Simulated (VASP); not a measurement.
# Si6S in VASP: notebook

Si6S is run at these levels: PBE; tasks: single point.

Everything below comes from runs of VASP 6.6.1. Logs are shortened: lines on timing, memory, paths and dates and some standing lists are left out, and cuts for length are marked.

## 1. The cell of the first run

The cell holds a slab with vacuum, 7 atoms: a = 3.868 Å, b = 5.470 Å, c = 19.224 Å, α = 90.00°, β = 90.00°, γ = 90.00°.

## 2. Single point, PBE, collinear spin

Contents of INCAR:

```
SYSTEM = Si6S
ALGO = Normal
DIPOL = 0.5 0.5 0.332
EDIFF = 1E-6
ENCUT = 520
GGA = PE
IDIPOL = 3
ISIF = 2
ISMEAR = 0
ISPIN = 2
LASPH = .TRUE.
LCHARG = .FALSE.
LDIPOL = .TRUE.
LORBIT = 11
LREAL = .FALSE.
LWAVE = .FALSE.
MAGMOM = 0 0 0 0 0 0 2
NBANDS = 28
NELM = 150
PREC = Accurate
SIGMA = 0.05
```

Contents of KPOINTS:

```
k-points
0
G
  7 5 1
  0 0 0
```

Contents of POSCAR:

```
Si6S
1.0
    3.8675355695      0.0000000000      0.0000000000
    0.0000000000      5.4695212554      0.0000000000
    0.0000000000      0.0000000000     19.2238421361
Si S
6 1
Direct
    0.5000000000      0.0000000000      0.2080749505
    0.0000000000      0.2500000000      0.2080749505
    0.0000000000      0.5024402202      0.3062860998
    0.5000000000      0.7475597798      0.3062860998
    0.5000000000      0.0098635024      0.4017845174
    0.0000000000      0.2401364976      0.4017845174
    0.6666666667      0.8431968357      0.4929317847
```

Potentials or basis: VASP PAW PBE potentials, release 64 (Si, S).

Run with:

```sh
cat potpaw_PBE.64/Si/POTCAR potpaw_PBE.64/S/POTCAR > POTCAR
mpirun -np 1 vasp_std > vasp.out
```

OUTCAR:

```text
SYSTEM = Si6S
   EDIFF = 1E-6
   ENCUT = 520
   GGA = PE
   ISIF = 2
   ISMEAR = 0
   ISPIN = 2
   LASPH = .TRUE.
   LORBIT = 11
   LREAL = .FALSE.
   NELM = 150
   PREC = Accurate

 ion  position               nearest neighbor table
   1  0.500  0.000  0.208-   4 2.34   2 2.37   2 2.37
   2  0.000  0.250  0.208-   3 2.34   1 2.37   1 2.37
   3  0.000  0.502  0.306-   6 2.33   2 2.34   4 2.35   4 2.35
   4  0.500  0.748  0.306-   5 2.33   1 2.34   3 2.35   3 2.35
   5  0.500  0.010  0.402-   7 2.08   6 2.31   6 2.31   4 2.33
   6  0.000  0.240  0.402-   5 2.31   5 2.31   3 2.33
   7  0.667  0.843  0.493-   5 2.08

  LATTYP: Found a simple orthorhombic cell.
 ALAT       =     3.8675355695
 B/A-ratio  =     1.4142135624
 C/A-ratio  =     4.9705663440

  Lattice vectors:

 A1 = (   3.8675355695,   0.0000000000,   0.0000000000)
 A2 = (   0.0000000000,   5.4695212554,   0.0000000000)
 A3 = (   0.0000000000,   0.0000000000,  19.2238421361)

Analysis of symmetry for initial positions (statically):
=====================================================================
 Subroutine PRICEL returns:
 Original cell was already a primitive cell.

 Routine SETGRP: Setting up the symmetry group for a
 simple orthorhombic supercell.

 Subroutine GETGRP returns: Found  1 space group operations
 (whereof  1 operations were pure point group operations)
 out of a pool of  8 trial point group operations.

The static configuration has the point symmetry C_1 .

Analysis of symmetry for dynamics (positions and initial velocities):
=====================================================================
 Subroutine PRICEL returns:
 Original cell was already a primitive cell.

 Routine SETGRP: Setting up the symmetry group for a
 simple orthorhombic supercell.

 Subroutine GETGRP returns: Found  1 space group operations
 (whereof  1 operations were pure point group operations)
 out of a pool of  8 trial point group operations.

The dynamic configuration has the point symmetry C_1 .

Analysis of structural, dynamic, and magnetic symmetry:
=====================================================================
 Subroutine PRICEL returns:
 Original cell was already a primitive cell.

 Routine SETGRP: Setting up the symmetry group for a
 simple orthorhombic supercell.

 Subroutine GETGRP returns: Found  1 space group operations
 (whereof  1 operations were pure point group operations)
 out of a pool of  8 trial point group operations.

The overall configuration has the point symmetry C_1 .

 Subroutine INISYM returns: Found  1 space group operations
 (whereof  1 operations are pure point group operations),
 and found     1 'primitive' translations

----------------------------------------------------------------------------------------

                                     Primitive cell

  volume of cell :     406.6529

  direct lattice vectors                    reciprocal lattice vectors
     3.867535570  0.000000000  0.000000000     0.258562586  0.000000000  0.000000000
     0.000000000  5.469521255  0.000000000     0.000000000  0.182831358  0.000000000
     0.000000000  0.000000000 19.223842136     0.000000000  0.000000000  0.052018738

  length of vectors
     3.867535570  5.469521255 19.223842136     0.258562586  0.182831358  0.052018738

  position of ions in fractional coordinates (direct lattice)
     0.500000000  0.000000000  0.208074950
     0.000000000  0.250000000  0.208074950
     0.000000000  0.502440220  0.306286100
     0.500000000  0.747559780  0.306286100
     0.500000000  0.009863502  0.401784517
     0.000000000  0.240136498  0.401784517
     0.666666667  0.843196836  0.492931785

  ion indices of the primitive-cell ions
   primitive index   ion index
                 1           1
                 2           2
                 3           3
                 4           4
                 5           5
                 6           6
                 7           7

----------------------------------------------------------------------------------------

 KPOINTS: k-points

Automatic generation of k-mesh.
 Grid dimensions read from file:
 generate k-points for:    7    5    1

 Generating k-lattice:

  Cartesian coordinates                     Fractional coordinates (reciprocal lattice)
     0.036937512  0.000000000  0.000000000     0.142857143  0.000000000  0.000000000
     0.000000000  0.036566272  0.000000000     0.000000000  0.200000000  0.000000000
     0.000000000  0.000000000  0.052018738     0.000000000  0.000000000  1.000000000

  Length of vectors
     0.036937512  0.036566272  0.052018738

  Shift w.r.t. Gamma in fractional coordinates (k-lattice)
     0.000000000  0.000000000  0.000000000

 Subroutine IBZKPT returns following result:
 ===========================================

 Found     18 irreducible k-points:

 Following reciprocal coordinates:
            Coordinates               Weight
  0.000000  0.000000  0.000000      1.000000
  0.142857  0.000000  0.000000      2.000000
  0.285714  0.000000  0.000000      2.000000
  0.428571  0.000000  0.000000      2.000000
  0.000000  0.200000  0.000000      2.000000
  0.142857  0.200000  0.000000      2.000000
[... 10 lines left out ...]
  0.428571  0.400000  0.000000      2.000000
  0.428571 -0.400000  0.000000      2.000000
   k-points           NKPTS =     18   k-points in BZ     NKDIM =     18   number of bands    NBANDS=     28
   number of dos      NEDOS =    301   number of ions     NIONS =      7
   total plane-waves  NPLWV = 181440
   dimension x,y,z NGX =    30 NGY =   42 NGZ =  144
   dimension x,y,z NGXF=    60 NGYF=   84 NGZF=  288
   ions per type =               6   1
   NGX,Y,Z   is equivalent  to a cutoff of  12.90, 12.77, 12.45 a.u.
   NGXF,Y,Z  is equivalent  to a cutoff of  25.79, 25.53, 24.91 a.u.
 SYSTEM =  Si6S
   PREC   = accura    normal or accurate (medium, high low for compatibility)
   ISTART =      0    job   : 0-new  1-cont  2-samecut
   ICHARG =      2    charge: 1-file 2-atom 10-const
   ISPIN  =      2    spin polarized calculation?
   LNONCOLLINEAR =      F non collinear calculations
   LSORBIT =      F    spin-orbit coupling
   LASPH  =      T    aspherical Exc in radial PAW
   ENCUT  =  520.0 eV  38.22 Ry    6.18 a.u.   7.19 10.17 35.74*2*pi/ulx,y,z
   NELM   =    150;   NELMIN=  2; NELMDL= -5     # of ELM steps
   EDIFF  = 0.1E-05   stopping-criterion for ELM
   LREAL  =      F    real-space projection
[... 7 lines left out ...]
   TEBEG  =    0.0;   TEEND  =   0.0 temperature during run
   PSTRESS=    0.0 pullay stress
   NELECT =      30.0000    total number of electrons
   NUPDOWN=      -1.0000    fix difference up-down
   EMIN   =  10.00;   EMAX   =-10.00  energy-range for DOS
   EFERMI =   0.00;   METHOD = LEGACY
   ISMEAR =     0;   SIGMA  =   0.05  broadening in eV -4-tet -1-fermi 0-gaus
   EFERMI_NEDOS =   21; number of points for ismear=-14 and -15
   IALGO  =     38    algorithm
   IMIX   =      4    mixing-type and parameters
     AMIX     =   0.40;   BMIX     =  1.00
     AMIX_MAG =   1.60;   BMIX_MAG =  1.00
  volume/ion in A,a.u.               =      58.09       392.03
  Fermi-wavevector in a.u.,A,eV,Ry     =   0.686606  1.297496  6.414156  0.471427
  Thomas-Fermi vector in A             =   1.766882
   LORBIT       =     11    0 simple, 1 ext, 2 COOP (PROOUT), +10 PAW based schemes
   GGA     = PE    functional components
   LHFCALC =     F    Hartree Fock is set to
   AEXX    =    0.0000 exact exchange contribution
   IVDW    =     0    specifies the selected vdW correction
   LEPSILON=     F    determine dielectric tensor
   LRPA    =     F    only Hartree local field effects (RPA)
 spin polarized calculation
 Gauss-broadening in eV      SIGMA  =   0.05
  energy-cutoff  :      520.00
  volume of cell :      406.65
 maximum number of plane-waves:     10975
 NGX is ok and might be reduce to    30

 dipolmoment           0.000000      0.000000     -0.158090 electrons x Angstroem

 number of electron      29.9999999 magnetization       0.6706946

 dipolmoment           0.000000      0.000000      0.177411 electrons x Angstroem

 Free energy of the ion-electron system (eV)
  ---------------------------------------------------
  ext. energy  EPLUGINS =         0.00000000
  ---------------------------------------------------
  free energy    TOTEN  =       -32.94055499 eV

  energy without entropy =      -32.93655639  energy(sigma->0) =      -32.93855569

 E-fermi :  -1.7374     XC(G=0):  -4.0942

 val. band max:       -1.7888968922   @ k =   0.0000   0.0000   0.0000
 cond. band min:      -1.7353763014   @ k =   0.0000   0.4000   0.0000
 fundamental gap:      0.0535205908
 Fermi energy:        -1.7373655372

 spin component 1

 k-point     1 :       0.0000    0.0000    0.0000
  band No.  band energies     occupation
      1     -14.1935      1.00000
      2     -12.7474      1.00000
      3     -10.9119      1.00000
      4      -9.6670      1.00000
      5      -8.7796      1.00000
      6      -6.4491      1.00000
[... 19 lines left out ...]
     26       3.6858      0.00000
     27       4.0409      0.00000

 k-point     2 :       0.1429    0.0000    0.0000
  band No.  band energies     occupation
      1     -14.1140      1.00000
      2     -12.5944      1.00000
      3     -10.7567      1.00000
      4      -9.4939      1.00000
      5      -8.8861      1.00000
      6      -6.6037      1.00000
[... 469 lines left out ...]
     26       4.2837      0.00000
     27       4.7131      0.00000

 k-point    18 :       0.4286   -0.4000    0.0000
  band No.  band energies     occupation
      1     -13.7394      1.00000
      2     -10.9423      1.00000
      3     -10.6100      1.00000
      4      -9.4331      1.00000
      5      -8.4740      1.00000
      6      -8.3254      1.00000
[... 19 lines left out ...]
     26       4.4062      0.00000
     27       4.5511      0.00000
 Fermi energy:        -1.7373655372

 spin component 2

 k-point     1 :       0.0000    0.0000    0.0000
  band No.  band energies     occupation
      1     -14.0860      1.00000
      2     -12.6786      1.00000
      3     -10.8151      1.00000
      4      -9.6134      1.00000
      5      -8.7148      1.00000
      6      -6.3529      1.00000
[... 19 lines left out ...]
     26       3.7762      0.00000
     27       4.1051      0.00000

 k-point     2 :       0.1429    0.0000    0.0000
  band No.  band energies     occupation
      1     -14.0035      1.00000
      2     -12.5271      1.00000
      3     -10.6602      1.00000
      4      -9.4429      1.00000
      5      -8.8189      1.00000
      6      -6.5069      1.00000
[... 469 lines left out ...]
     26       4.3977      0.00000
     27       4.7635      0.00000

 k-point    18 :       0.4286   -0.4000    0.0000
  band No.  band energies     occupation
      1     -13.6134      1.00000
      2     -10.8932      1.00000
      3     -10.5357      1.00000
      4      -9.3552      1.00000
      5      -8.3623      1.00000
      6      -8.2926      1.00000
[... 19 lines left out ...]
     26       4.4904      0.00000
     27       4.6442      0.00000
 [bands above 27 left out]

------------------------ aborting loop because EDIFF is reached ----------------------------------------

 vacuum level on the upper side and lower side of the slab       (xc-potential included)         0.739        -0.737

  FORCE on cell =-STRESS in cart. coord.  units (eV):
  Direction    XX          YY          ZZ          XY          YZ          ZX
  --------------------------------------------------------------------------------------
  -------------------------------------------------------------------------------------
  Total        0.4348620      0.5473462      0.7760211      0.2227105     -0.1895972     -0.0602921
  in kB        1.7133188      2.1564971      3.0574566      0.8774604     -0.7469967     -0.2375459
  external PRESSURE =       2.3090908 kB  Pullay stress =       0.0000000 kB

 VOLUME and BASIS-vectors are now :
 -----------------------------------------------------------------------------
  energy-cutoff  :      520.00
  volume of cell :      406.65
      direct lattice vectors                 reciprocal lattice vectors
     3.867535570  0.000000000  0.000000000     0.258562586  0.000000000  0.000000000
     0.000000000  5.469521255  0.000000000     0.000000000  0.182831358  0.000000000
     0.000000000  0.000000000 19.223842136     0.000000000  0.000000000  0.052018738

 POSITION                                       TOTAL-FORCE (eV/Angst)
 -----------------------------------------------------------------------------------
      1.93377      0.00000      4.00000        -0.042679      0.569092     -0.045707
      0.00000      1.36738      4.00000         0.049977     -0.658180      0.139547
      0.00000      2.74811      5.88800         0.029552      0.285928      0.024780
      1.93377      4.08879      5.88800        -0.052930     -0.156922     -0.689559
      1.93377      0.05395      7.72384         0.214183     -0.217476      0.932886
      0.00000      1.31343      7.72384        -0.154712      0.339963     -0.314927
      2.57836      4.61188      9.47604        -0.043392     -0.162405     -0.047021
 -----------------------------------------------------------------------------------
    total drift:                               -0.000007      0.000110     -0.000033

  FREE ENERGIE OF THE ION-ELECTRON SYSTEM (eV)
  ---------------------------------------------------
  free  energy   TOTEN  =       -32.9405549919 eV

  energy  without entropy=      -32.9365563859  energy(sigma->0) =      -32.93855569

 vacuum level on the upper side and lower side of the slab         4.521         3.003

 total charge

# of ion       s       p       d       tot
------------------------------------------
    1        0.796   0.836   0.000   1.632
    2        0.809   0.822   0.000   1.630
    3        0.773   0.911   0.000   1.684
    4        0.781   0.903   0.000   1.684
    5        0.753   0.925   0.000   1.678
    6        0.823   0.820   0.000   1.643
    7        1.369   2.291   0.000   3.660
--------------------------------------------------
tot          6.105   7.507   0.000  13.612

 magnetization (x)

# of ion       s       p       d       tot
------------------------------------------
    1        0.022   0.127   0.000   0.149
    2       -0.004  -0.041   0.000  -0.044
    3        0.006   0.010   0.000   0.016
    4       -0.001   0.003   0.000   0.002
    5        0.004   0.004   0.000   0.008
    6        0.010   0.031   0.000   0.041
    7        0.003   0.105   0.000   0.108
--------------------------------------------------
tot          0.040   0.239   0.000   0.279
```

Wall time 15 min (1 thread of Intel Xeon Platinum 8259CL at 2.50GHz (Skylake/Cascade Lake), shared host); peak memory 0.75 GiB.

Results:

```
Free energy                                           : -32.9406 eV
Largest force                                         : 0.982 eV/Å
Net moment                                            : 0.67 μB per cell
Site moments                                          : Si +0.15, -0.04, +0.02, +0.00, +0.01, +0.04; S +0.11 μB
Valence electrons inside the program's atomic spheres : Si 1.63, 1.68, 1.64 (each value once); S 3.66
```

Forces in eV/Å, atoms in the order of the input:
```
Si  -0.043  0.569 -0.046
Si   0.050 -0.658  0.140
Si   0.030  0.286  0.025
Si  -0.053 -0.157 -0.690
Si   0.214 -0.217  0.933
Si  -0.155  0.340 -0.315
S   -0.043 -0.162 -0.047
```

Levels at points of the mesh, in eV from the Fermi level:
Spin up:
```
           k point  band 13  band 14  band 15  band 16  band 17  band 18
(0.00, 0.00, 0.00)    -0.76    -0.49    -0.05     0.57     1.18     1.34
```
Spin down:
| k point | band 13 | band 14 | band 15 | band 16 | band 17 | band 18 |
| --- | --- | --- | --- | --- | --- | --- |
| (0.00, 0.00, 0.00) | -0.44 | -0.31 | 0.02 | 0.59 | 1.38 | 1.43 |

Caveat: a moment this small can come from the mesh or the smearing.

[end of part 1 of 2]
